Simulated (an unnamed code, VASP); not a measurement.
# One calculation of CdTe, two programs

```
Te Cd
1.0
     3.06529   -3.09461    0.00000
     3.06529    3.09461    0.00000
     0.00000    0.00000    6.09065
Te Cd
2 2
Direct
  0.23386 0.76614 0.25000
  0.76614 0.23386 0.75000
  0.72297 0.27703 0.25000
  0.27703 0.72297 0.75000
```

Alike in both runs: task single point; functional PBE-based screened hybrid with a share of 0.25 of exact exchange and HFSCREEN = 0.15; k mesh 3 × 3 × 3; occupations fermi-dirac, width 0.05 eV; no spin polarisation.

|  | VASP | unnamed code |
| --- | --- | --- |
| version | VASP 6.6.1 | unnamed code |
| potentials or method | VASP PAW PBE potentials, release 64 (Te, Cd) | unnamed-code PAW |
| plane-wave cutoff (eV) | 520 | 420 |
| valence electrons in the cell | 36 | 72 |

The unnamed code gave:

```
gap on the k mesh at the Fermi level (eV)                     : none
pressure (GPa)                                                : -1.1
traceless stress, the component that is largest in VASP (GPa) : -1.60
rms of the force components (eV/Å)                            : 0.039
```

Q: What did VASP give for the same quantities?

A: gap on the k mesh at the Fermi level (eV): none; pressure (GPa): -1.1; traceless stress, the component that is largest in VASP (GPa): -1.55; rms of the force components (eV/Å): 0.038.

VASP's potentials were made for PBE, not for PBE-based screened hybrid. Atom by atom the forces differ by 0.001 eV/Å (rms over components). A gap of «none» marks a metal or a gap that the smearing closes. VASP's potentials hold 36 valence electrons a cell and the unnamed code's 72, so a difference there can come from the potentials and not from the codes.

The k mesh is coarse, so the values compare programs but aren't converged. Spin-orbit coupling is off throughout.

Cost of the runs:

|  | VASP | unnamed code |
| --- | --- | --- |
| wall time | not given | 16 s |
| run on | 1 core | 2 threads |
| processor | AMD EPYC 7R43 (Zen 3) | Intel Xeon 6975P-C (Granite Rapids) |
| launch command | `mpirun -np 1 vasp_std > vasp.out` | `dft run input.yaml --threads 2 --pin off --max-ram 5632MiB --backend cpu --events-out ev --progress --plain --runs-dir out` |

Each run was timed once on a host shared with other jobs, which can slow it. A run may also have computed things that aren't shown. The unnamed code was a development build.
